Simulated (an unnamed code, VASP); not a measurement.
## Cu in VASP and in the unnamed code

```xyz
1
Lattice="-1.3295 1.3295 1.3056 1.3295 -1.3295 1.3056 1.3295 1.3295 -1.3056" Properties=species:S:1:pos:R:3 pbc="T T T"
Cu    0.0000    0.0000    0.0000
```

Change from the starting cell: strain -0.080 along x and y, -0.040 along z, atoms carried along.

Alike in both runs: task single point; functional PBEsol; k mesh 30 × 30 × 30; occupations gaussian, width 0.15 eV; no spin polarisation.

|  | VASP | unnamed code |
| --- | --- | --- |
| version | VASP 6.6.1 | unnamed code |
| potentials or method | VASP PAW PBE potentials, release 64 (Cu) | scalar-relativistic, plane waves, PAW |
| plane-wave cutoff (eV) | 520 | 420 |
| valence electrons in the cell | 11 | 19 |

|  | VASP | unnamed code | unnamed code less VASP |
| --- | --- | --- | --- |
| gap on the k mesh at the Fermi level (eV) | none | none | - |
| pressure (GPa) | 58.4 | 57.5 | -0.84 |
| traceless stress, the component that is largest in VASP (GPa) | -0.10 | -0.10 | +0.004 |

VASP's potentials were made for PBE, not for PBEsol. A gap of «none» marks a metal or a gap that the smearing closes. Both programs put the cell under a high pressure, so it lies far from rest at this level. VASP's potentials hold 11 valence electrons a cell and the unnamed code's 19, so a difference there can come from the potentials and not from the codes.

Cost of the runs:

- unnamed code: 20 s of wall time on 2 threads of an Intel Xeon at 2.5 GHz (Skylake/Cascade Lake), started by `dft run input.yaml --threads 2 --pin off --max-ram 5120MiB --backend cpu --events-out ev --progress --plain --runs-dir out`.

Each time is that of a single run on a shared host, so it is rough. A run may also have computed things that aren't shown. The unnamed code was a development build.
